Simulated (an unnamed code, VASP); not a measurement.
One calculation of AlNi3, two programs

INCAR

```
SYSTEM = AlNi3
PREC = Accurate
ENCUT = 520
EDIFF = 1E-7
ISMEAR = 0
SIGMA = 0.1
LREAL = .False.
LASPH = .True.
NELM = 150
ALGO = Normal
ISIF = 2
LWAVE = .False.
LCHARG = .True.
ISPIN = 2
MAGMOM = 0 0.3 0.3 0.3
LORBIT = 11
LMAXMIX = 4
GGA = PE
LELF = .True.
LVHAR = .True.
NBANDS = 28
```

KPOINTS

```
regular mesh
0
Gamma
  12 12 12
  0 0 0
```

The input POSCAR:

```
AlNi3
1.0
    3.4562977086      0.0000000000      0.0000000000
    0.0000000000      3.4562977086      0.0000000000
    0.0000000000      0.0000000000      3.4562977086
Al Ni
1 3
Direct
    0.0000000000      0.0000000000      0.0000000000
    0.0000000000      0.5000000000      0.5000000000
    0.5000000000      0.0000000000      0.5000000000
    0.5000000000      0.5000000000      0.0000000000
```

Input for the unnamed code:

```yaml
crystal:
  lattice:
    - [3.4562977204, 0.0, 0.0]
    - [0.0, 3.4562977204, 0.0]
    - [0.0, 0.0, 3.4562977204]
  atoms:
    - { symbol: Al, position: [0.0, 0.0, 0.0] }
    - { symbol: Ni, position: [0.0, 0.5, 0.5], spin: 0.3 }
    - { symbol: Ni, position: [0.5, 0.0, 0.5], spin: 0.3 }
    - { symbol: Ni, position: [0.5, 0.5, 0.0], spin: 0.3 }
basis:
  ecutwfc: 420
kpoints:
  mp_grid: { grid: [12, 12, 12] }
hamiltonian:
  xc: pbe
scf:
  occupations: { method: gaussian, width: 0.1 }
output:
  forces: true
  stress: true
  eigenvalues: true
  populations: true
magnetization:
  spin_polarized: true
```

Alike in both runs: task single point; functional PBE; k mesh 12 × 12 × 12; occupations gaussian, width 0.1 eV; collinear spin.

```csv
,VASP,unnamed code
version,VASP 6.6.1,unnamed code
potentials or method,"VASP PAW PBE potentials, release 64 (Al, Ni)","scalar-relativistic, plane waves, PAW"
plane-wave cutoff (eV),520,420
valence electrons in the cell,33,57
```

```tsv
	VASP	unnamed code	unnamed code less VASP
gap on the k mesh at the Fermi level (eV)	none	none	-
pressure (GPa)	21.1	21.3	+0.18
net moment per atom (μB)	0.16	0.17	+0.007
size of the moment on the site where the two differ most (μB)	0.23	0.25	+0.023
```

Site moments also hang on the region over which each program counts them. A gap of «none» marks a metal or a gap that the smearing closes. With one functional, cell and mesh, what is left measures potentials, basis and numerics. VASP's potentials hold 33 valence electrons a cell and the unnamed code's 57, so a difference there can come from the potentials and not from the codes.

Cost of the runs:

|  | unnamed code | VASP |
| --- | --- | --- |
| wall time | 15 s | not given |
| run on | 1 thread | 1 core |
| processor | Intel Xeon Platinum 8375C (Ice Lake) | Intel Xeon 8259CL |
| launch command | `dft run input.yaml --threads 1 --pin off --max-ram 2560MiB --backend cpu --events-out ev --progress --plain --runs-dir out` | `mpirun -np 1 vasp_std > vasp.out` |

Each time is that of a single run on a host shared with other jobs, which can slow it. A run may also have computed things that aren't shown. The unnamed code was a development build. These times show the scale of the cost.
